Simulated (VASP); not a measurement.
# Hf2S (P-3m1) in VASP: single point with r2SCAN

Aim: the single point of Hf2S with r2SCAN.

Program: VASP 6.6.1. These are calculated values, not measurements. Logs are shortened: lines on timing, memory, paths and dates and some standing lists are left out, and cuts for length are marked.

## 1. The cell of the first run

It takes space group P-3m1 (No. 164, trigonal). Conventional cell: a = 3.381 Å, b = 3.381 Å, c = 11.591 Å, α = 90.00°, β = 90.00°, γ = 120.00°. Hf (site symmetry 3m) has 3 S at 2.63 Å and 10 Hf at 2.94 to 3.52 Å within 3.6 Å. Within 3.6 Å of Hf (site symmetry 3m) lie 3 S at 2.63 Å and 10 Hf at 3.06 to 3.52 Å. S (site symmetry 3m) has 6 Hf at 2.63 Å and 6 S at 3.38 Å within 3.5 Å.

## 2. Single point, r2SCAN (the distance across one plane changed)

POSCAR reads:

```
Hf2S
1.0
   -3.3814293755      0.0000000000      0.0000000000
   -1.6907146878     -2.9284037403      0.0000000000
    0.0000000000      0.0000000000     11.5909506909
Hf S
4 2
Direct
    0.6666666667      0.6666666667      0.9113746757
    0.3333333333      0.3333333333      0.4049041107
    0.6666666667      0.6666666667      0.6080370193
    0.3333333333      0.3333333333      0.1015664543
    1.0000000000      1.0000000000      0.7597058475
    0.0000000000      0.0000000000      0.2532352825
```

INCAR.step1 reads:

```
SYSTEM = Hf2S
ALGO = Normal
EDIFF = 1E-4
ENCUT = 520
GGA = PE
ISMEAR = 0
LASPH = .True.
LCHARG = .False.
LREAL = .False.
LWAVE = .True.
NBANDS = 35
NELM = 80
PREC = Accurate
SIGMA = 0.15
```

INCAR.step2 reads:

```
SYSTEM = Hf2S
ALGO = Normal
EDIFF = 1E-6
ENCUT = 520
ISIF = 2
ISMEAR = 0
ISTART = 1
LASPH = .True.
LCHARG = .True.
LELF = .True.
LMIXTAU = .True.
LREAL = .False.
LVHAR = .True.
LWAVE = .False.
METAGGA = R2SCAN
NBANDS = 35
NELM = 80
PREC = Accurate
SIGMA = 0.15
```

KPOINTS reads:

```
k-points
0
Gamma
  16 16 4
  0 0 0
```

Potentials or basis: VASP PAW PBE potentials, release 64 (Hf_pv, S).

Run with:

```bash
> cat potpaw_PBE.64/Hf_pv/POTCAR potpaw_PBE.64/S/POTCAR > POTCAR
> cp INCAR.step1 INCAR
> mpirun -np 1 vasp_std > vasp.out
> cp INCAR.step2 INCAR
> mpirun -np 1 vasp_std > vasp.out
```

OUTCAR:

```text
SYSTEM = Hf2S
   EDIFF = 1E-6
   ENCUT = 520
   ISIF = 2
   ISMEAR = 0
   ISTART = 1
   LASPH = .True.
   LREAL = .False.
   METAGGA = R2SCAN
   NELM = 80
   PREC = Accurate

 ion  position               nearest neighbor table
   1  0.667  0.667  0.911-   5 2.63   5 2.63   5 2.63   4 2.94   4 2.94   4 2.94   3 3.52
   2  0.333  0.333  0.405-   6 2.63   6 2.63   6 2.63   3 3.06   3 3.06   3 3.06   4 3.52
   3  0.667  0.667  0.608-   5 2.63   5 2.63   5 2.63   2 3.06   2 3.06   2 3.06   1 3.52
   4  0.333  0.333  0.102-   6 2.63   6 2.63   6 2.63   1 2.94   1 2.94   1 2.94   2 3.52
   5  0.000  0.000  0.760-   1 2.63   3 2.63   1 2.63   3 2.63   1 2.63   3 2.63
   6  0.000  0.000  0.253-   2 2.63   4 2.63   2 2.63   4 2.63   2 2.63   4 2.63

  LATTYP: Found a hexagonal cell.
 ALAT       =     3.3814293755
 C/A-ratio  =     3.4278257517

  Lattice vectors:

 A1 = (   1.6907146878,   2.9284037403,   0.0000000000)
 A2 = (  -3.3814293755,   0.0000000000,   0.0000000000)
 A3 = (   0.0000000000,   0.0000000000,  11.5909506909)

Analysis of symmetry for initial positions (statically):
=====================================================================
 Subroutine PRICEL returns:
 Original cell was already a primitive cell.

 Routine SETGRP: Setting up the symmetry group for a
 hexagonal supercell.

 Subroutine GETGRP returns: Found 12 space group operations
 (whereof  6 operations were pure point group operations)
 out of a pool of 24 trial point group operations.

The static configuration has the point symmetry C_3v.
 The point group associated with its full space group is D_3d.

Analysis of symmetry for dynamics (positions and initial velocities):
=====================================================================
 Subroutine PRICEL returns:
 Original cell was already a primitive cell.

 Routine SETGRP: Setting up the symmetry group for a
 hexagonal supercell.

 Subroutine GETGRP returns: Found 12 space group operations
 (whereof  6 operations were pure point group operations)
 out of a pool of 24 trial point group operations.

The dynamic configuration has the point symmetry C_3v.
 The point group associated with its full space group is D_3d.

 Subroutine INISYM returns: Found 12 space group operations
 (whereof  6 operations are pure point group operations),
 and found     1 'primitive' translations

----------------------------------------------------------------------------------------

                                     Primitive cell

  volume of cell :     114.7758

  direct lattice vectors                    reciprocal lattice vectors
    -3.381429375  0.000000000  0.000000000    -0.295732925  0.170741484  0.000000000
    -1.690714688 -2.928403740  0.000000000     0.000000000 -0.341482968  0.000000000
     0.000000000  0.000000000 11.590950691     0.000000000  0.000000000  0.086274200

  length of vectors
     3.381429375  3.381429376 11.590950691     0.341482968  0.341482968  0.086274200

  position of ions in fractional coordinates (direct lattice)
     0.666666667  0.666666667  0.911374676
     0.333333333  0.333333333  0.404904111
     0.666666667  0.666666667  0.608037019
     0.333333333  0.333333333  0.101566454
     0.000000000  0.000000000  0.759705848
     0.000000000  0.000000000  0.253235283

  ion indices of the primitive-cell ions
   primitive index   ion index
                 1           1
                 2           2
                 3           3
                 4           4
                 5           5
                 6           6

----------------------------------------------------------------------------------------

 KPOINTS: k-points

Automatic generation of k-mesh.
 Grid dimensions read from file:
 generate k-points for:   16   16    4

 Generating k-lattice:

  Cartesian coordinates                     Fractional coordinates (reciprocal lattice)
    -0.018483308  0.010671343  0.000000000     0.062500000 -0.000000000  0.000000000
     0.000000000 -0.021342685  0.000000000     0.000000000  0.062500000  0.000000000
     0.000000000  0.000000000  0.021568550     0.000000000  0.000000000  0.250000000

  Length of vectors
     0.021342685  0.021342685  0.021568550

  Shift w.r.t. Gamma in fractional coordinates (k-lattice)
     0.000000000  0.000000000  0.000000000

 Subroutine IBZKPT returns following result:
 ===========================================

 Found    111 irreducible k-points:

 Following reciprocal coordinates:
            Coordinates               Weight
  0.000000  0.000000  0.000000      1.000000
  0.062500  0.000000  0.000000      6.000000
  0.125000  0.000000  0.000000      6.000000
  0.187500  0.000000  0.000000      6.000000
  0.250000  0.000000  0.000000      6.000000
  0.312500  0.000000  0.000000      6.000000
[... 16 lines left out ...]
  0.375000  0.187500  0.000000      6.000000
  0.437500  0.187500  0.000000     12.000000
 [... further k-points ...]
   k-points           NKPTS =    111   k-points in BZ     NKDIM =    111   number of bands    NBANDS=     35
   number of dos      NEDOS =    301   number of ions     NIONS =      6
   total plane-waves  NPLWV =  70560
   dimension x,y,z NGX =    28 NGY =   28 NGZ =   90
   dimension x,y,z NGXF=    56 NGYF=   56 NGZF=  180
   ions per type =               4   2
   NGX,Y,Z   is equivalent  to a cutoff of  13.77, 13.77, 12.91 a.u.
   NGXF,Y,Z  is equivalent  to a cutoff of  27.53, 27.53, 25.82 a.u.
 SYSTEM =  Hf2S
   PREC   = accura    normal or accurate (medium, high low for compatibility)
   ISTART =      1    job   : 0-new  1-cont  2-samecut
   ICHARG =      0    charge: 1-file 2-atom 10-const
   ISPIN  =      1    spin polarized calculation?
   LNONCOLLINEAR =      F non collinear calculations
   LSORBIT =      F    spin-orbit coupling
   LASPH  =      T    aspherical Exc in radial PAW
   ENCUT  =  520.0 eV  38.22 Ry    6.18 a.u.   6.29  6.29 21.55*2*pi/ulx,y,z
   NELM   =     80;   NELMIN=  2; NELMDL=  0     # of ELM steps
   EDIFF  = 0.1E-05   stopping-criterion for ELM
   LREAL  =      F    real-space projection
   EDIFFG = 0.1E-04   stopping-criterion for IOM
   NSW    =      0    number of steps for IOM
   IBRION =     -1    ionic relax: 0-MD 1-quasi-New 2-CG
   NFREE  =      0    steps in history (QN), initial steepest desc. (CG)
   ISIF   =      2    stress and relaxation
   ISYM   =      2    0-nonsym 1-usesym 2-fastsym
   POTIM  = 0.5000    time-step for ionic-motion
   TEBEG  =    0.0;   TEEND  =   0.0 temperature during run
   PSTRESS=    0.0 pullay stress
   NELECT =      52.0000    total number of electrons
   NUPDOWN=      -1.0000    fix difference up-down
   EMIN   =  10.00;   EMAX   =-10.00  energy-range for DOS
   EFERMI =   0.00;   METHOD = LEGACY
   ISMEAR =     0;   SIGMA  =   0.15  broadening in eV -4-tet -1-fermi 0-gaus
   EFERMI_NEDOS =   21; number of points for ismear=-14 and -15
   IALGO  =     38    algorithm
   IMIX   =      4    mixing-type and parameters
     AMIX     =   0.40;   BMIX     =  1.00
     AMIX_MAG =   1.60;   BMIX_MAG =  1.00
  volume/ion in A,a.u.               =      19.13       129.09
  Fermi-wavevector in a.u.,A,eV,Ry     =   1.257359  2.376063 21.510141  1.580951
  Thomas-Fermi vector in A             =   2.391021
   LORBIT       =      0    0 simple, 1 ext, 2 COOP (PROOUT), +10 PAW based schemes
   METAGGA = R2SCAN    functional components
   LHFCALC =     F    Hartree Fock is set to
   AEXX    =    0.0000 exact exchange contribution
   IVDW    =     0    specifies the selected vdW correction
   LEPSILON=     F    determine dielectric tensor
   LRPA    =     F    only Hartree local field effects (RPA)
 non-spin polarized calculation
 Gauss-broadening in eV      SIGMA  =   0.15
  energy-cutoff  :      520.00
  volume of cell :      114.78
 maximum number of plane-waves:      3116
 NGX is ok and might be reduce to    28

 number of electron      52.0000000 magnetization

 Free energy of the ion-electron system (eV)
  ---------------------------------------------------
  ext. energy  EPLUGINS =         0.00000000
  ---------------------------------------------------
  free energy    TOTEN  =      -203.62551216 eV

  energy without entropy =     -203.60104820  energy(sigma->0) =     -203.61328018

 E-fermi :   6.6162     XC(G=0): -12.1684

 val. band max:        6.6062977241   @ k =   0.1250   0.0625   0.5000
 cond. band min:       6.6177159948   @ k =  -0.3750   0.2500   0.0000
 fundamental gap:      0.0114182707
 Fermi energy:         6.6161864944

 k-point     1 :       0.0000    0.0000    0.0000
  band No.  band energies     occupation
      1     -26.0527      2.00000
      2     -25.9370      2.00000
      3     -25.5633      2.00000
      4     -25.5193      2.00000
      5     -25.5193      2.00000
      6     -25.4497      2.00000
[... 27 lines left out ...]
     34       9.2989      0.00000
     35       9.3035      0.00000

 k-point     2 :       0.0625    0.0000    0.0000
  band No.  band energies     occupation
      1     -26.0470      2.00000
      2     -25.9328      2.00000
      3     -25.5888      2.00000
      4     -25.5239      2.00000
      5     -25.5125      2.00000
      6     -25.4767      2.00000
[... 27 lines left out ...]
     34       9.1208      0.00000
     35       9.3450      0.00000

 k-point     3 :       0.1250    0.0000    0.0000
  band No.  band energies     occupation
      1     -26.0309      2.00000
      2     -25.9212      2.00000
      3     -25.6411      2.00000
      4     -25.5525      2.00000
      5     -25.5366      2.00000
      6     -25.4943      2.00000
[... 27 lines left out ...]
     34       9.1333      0.00000
     35       9.4632      0.00000
[... 723 lines left out ...]
 k-point    23 :       0.3750    0.1875    0.0000
  band No.  band energies     occupation
      1     -25.9550      2.00000
      2     -25.8799      2.00000
      3     -25.8236      2.00000
      4     -25.7594      2.00000
      5     -25.6955      2.00000
      6     -25.6214      2.00000
[... 27 lines left out ...]
     34       9.8028      0.00000
     35      10.1216      0.00000

 k-point    24 :       0.4375    0.1875    0.0000
  band No.  band energies     occupation
      1     -25.9423      2.00000
      2     -25.8783      2.00000
      3     -25.8586      2.00000
      4     -25.7992      2.00000
      5     -25.7263      2.00000
      6     -25.6564      2.00000
[... 27 lines left out ...]
     34      10.0925      0.00000
     35      10.7240      0.00000

 [... further k-points ...]
[... 5 lines left out ...]
  --------------------------------------------------------------------------------------
  -------------------------------------------------------------------------------------
  Total        0.1754887      0.1754887      2.8501641      0.0000000      0.0000000     -0.0000000
  in kB        2.4496801      2.4496801     39.7859855      0.0000000      0.0000000     -0.0000000
  external PRESSURE =      14.8951152 kB  Pullay stress =       0.0000000 kB

 VOLUME and BASIS-vectors are now :
 -----------------------------------------------------------------------------
  energy-cutoff  :      520.00
  volume of cell :      114.78
      direct lattice vectors                 reciprocal lattice vectors
    -3.381429375  0.000000000  0.000000000    -0.295732925  0.170741484  0.000000000
    -1.690714688 -2.928403740  0.000000000     0.000000000 -0.341482968  0.000000000
     0.000000000  0.000000000 11.590950691     0.000000000  0.000000000  0.086274200

 POSITION                                       TOTAL-FORCE (eV/Angst)
 -----------------------------------------------------------------------------------
     -3.38143     -1.95227     10.56370         0.000000      0.000000     -1.114232
     -1.69071     -0.97613      4.69322        -0.000000     -0.000000      0.086903
     -3.38143     -1.95227      7.04773         0.000000      0.000000     -0.086903
     -1.69071     -0.97613      1.17725        -0.000000      0.000000      1.114232
      0.00000      0.00000      8.80571        -0.000000     -0.000000     -0.106382
      0.00000      0.00000      2.93524         0.000000      0.000000      0.106382
 -----------------------------------------------------------------------------------
    total drift:                               -0.000000     -0.000000     -0.000056

  FREE ENERGIE OF THE ION-ELECTRON SYSTEM (eV)
  ---------------------------------------------------
  free  energy   TOTEN  =      -203.6255121571 eV

  energy  without entropy=     -203.6010482008  energy(sigma->0) =     -203.61328018
```

Wall time 46 min (1 thread of Intel Xeon 8259CL, shared host); peak memory 0.48 GiB.

Results:

```yaml
Free_energy: -203.6255 eV
Pressure: 1.5 GPa
Largest_force: 1.114 eV/Å
Band_gap_on_the_k_mesh: zero (bands 26 and 27 overlap by 0.68 eV)
```

Forces on the atoms (eV/Å):
```
Hf   0.000  0.000 -1.114
Hf   0.000  0.000  0.087
Hf   0.000  0.000 -0.087
Hf   0.000  0.000  1.114
S    0.000  0.000 -0.106
S    0.000  0.000  0.106
```

Levels at points of the mesh, in eV from the Fermi level:
```
           k point  band 24  band 25  band 26  band 27  band 28  band 29
(0.00, 0.00, 0.00)    -0.48     0.13     0.29     0.29     0.40     0.40
(0.50, 0.00, 0.00)    -1.59    -1.57    -1.13    -0.39     0.71     1.26
(0.00, 0.00, 0.50)    -1.28     0.23     0.23     0.27     0.27     1.36
(0.50, 0.00, 0.50)    -1.98    -1.39    -1.37     0.33     0.60     1.16
```

Caveat: the cell differs from its parent crystal (the distance across one plane changed); the PAW data sets were made with another functional, which shifts forces and pressure a little; spin-orbit coupling is left out, which moves the levels of the heavy elements.
